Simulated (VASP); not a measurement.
Input of a VASP 6.6.1 run:

Contents of INCAR:

```
SYSTEM = BaTiO3
ALGO     = Normal         ! electronic algorithm
EDIFF    = 1E-6           ! SCF threshold, eV
EDIFFG   = -0.005         ! ionic threshold
ENCUT    = 600            ! plane-wave cutoff, eV
GGA      = PE             ! functional
IBRION   = 2              ! ionic algorithm
ISIF     = 3              ! what is computed and relaxed
ISMEAR   = 0              ! smearing method
LASPH    = .True.         ! aspherical terms in the spheres
LCHARG   = .False.        ! write CHGCAR
LDAU     = .True.         ! DFT+U
LDAUJ    = 0 0 0        
LDAUL    = -1 2 -1        ! shell
LDAUPRINT= 1            
LDAUTYPE = 2            
LDAUU    = 0 4 0          ! U, eV
LMAXMIX  = 4              ! l up to which the mixer works
LREAL    = .False.        ! projectors in reciprocal space
LWAVE    = .False.        ! write WAVECAR
NELM     = 150            ! most SCF steps
NSW      = 100            ! ionic steps
PREC     = Accurate       ! precision mode
SIGMA    = 0.02           ! smearing width, eV
```

Contents of KPOINTS:

```
k-points
0
Gamma
  8 8 8
  0 0 0
```

POSCAR

```
BaTiO3
1.0
    3.9903792100      0.0000000000      0.0000000000
    0.0000000000      3.9903792100      0.0000000000
    0.0000000000      0.0000000000      4.1026553900
Ba Ti O
1 1 3
Direct
    0.5000000000      0.5000000000      0.5825414600
    0.0000000000      0.0000000000      0.1000427000
    0.0000000000      0.5000000000      0.0642205400
    0.5000000000      0.0000000000      0.0642205400
    0.0000000000      0.0000000000      0.5489717500
```

Potentials or basis: VASP PAW PBE potentials, release 64 (Ba_sv, Ti_sv, O).

Run with:

```bash
$ cat potpaw_PBE.64/Ba_sv/POTCAR potpaw_PBE.64/Ti_sv/POTCAR potpaw_PBE.64/O/POTCAR > POTCAR
$ mpirun -np 1 vasp_std > vasp.out
```

(1) Predict the relaxed volume.

(2) What does it give for the band gap on the k mesh?

(3) Estimate the space group after relaxing (to 0.1 Å).

Answers

(1) 13.34 Å³/atom.

(2) 2.12 eV (least direct gap 2.34 eV).

(3) Pm-3m (No. 221).

Caveat: spin-orbit coupling is left out, which moves the levels of the heavy elements.

Run time: the PBE+U cell relaxation behind this (5 atoms in its input) needed 13 min on one MPI rank of Intel Xeon 6975P-C (Granite Rapids). The host was shared, so the time is rough.
